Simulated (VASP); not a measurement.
Here is a VASP 6.6.1 calculation.

Contents of INCAR:

```
PREC = Accurate
ENCUT = 600
EDIFF = 1E-6
ISMEAR = 0
SIGMA = 0.05
LREAL = False
LASPH = True
NELM = 120
ALGO = Normal
ISIF = 2
LWAVE = False
LCHARG = False
NBANDS = 60
GGA_COMPAT = False
```

KPOINTS

```
Automatic mesh
0
Gamma
  6 6 6
```

File POSCAR:

```
ZnO2
1.0
    4.7551833856      0.2966416439      0.2966416439
    0.2966416439      4.7551833856      0.2966416439
    0.2966416439      0.2966416439      4.7551833856
Zn O
4 8
Direct
    0.0000000000      0.5000000000      0.5000000000
    0.5000000000      0.5000000000      0.0000000000
    0.5000000000      0.0000000000      0.5000000000
    0.0000000000      0.0000000000      0.0000000000
    0.4124106084      0.0875893916      0.9124106084
    0.0875893916      0.9124106084      0.4124106084
    0.9124106084      0.4124106084      0.0875893916
    0.5875893916      0.5875893916      0.5875893916
    0.4124106084      0.4124106084      0.4124106084
    0.0875893916      0.5875893916      0.9124106084
    0.9124106084      0.0875893916      0.5875893916
    0.5875893916      0.9124106084      0.0875893916
```

Potentials or basis: VASP PAW LDA potentials, release 64 (Zn, O).

Run with:

```sh
$ cat potpaw_LDA.64/Zn/POTCAR potpaw_LDA.64/O/POTCAR > POTCAR
$ mpirun -np 1 vasp_std > vasp.out
```

Task: Predict the largest force.

Result: 2.315 eV/Å.

Task: What does it give for the band gap on the k mesh?

Result: Zero (band 48 reaches 4.20 eV, above the bottom of band 49 at 4.01 eV).

Forces in eV/Å, atoms in the order of the input:
```
Zn   0.000  0.000  0.000
Zn   0.000  0.000  0.000
Zn   0.000  0.000  0.000
Zn   0.000  0.000  0.000
O   -1.165  1.574 -1.235
O    1.574 -1.235 -1.165
O   -1.235 -1.165  1.574
O   -0.734 -0.734 -0.734
O    0.734  0.734  0.734
O    1.235  1.165 -1.574
O   -1.574  1.235  1.165
O    1.165 -1.574  1.235
```

Caveat: forces of over 1 eV/Å act on the atoms, so gaps and moduli don't describe the material at rest.

Run time: the LDA single point behind this (12 atoms in its input) took 2.9 min (wall time) on one MPI rank of Intel Xeon 6975P-C (Granite Rapids). The host was shared with other jobs, which can slow a run.
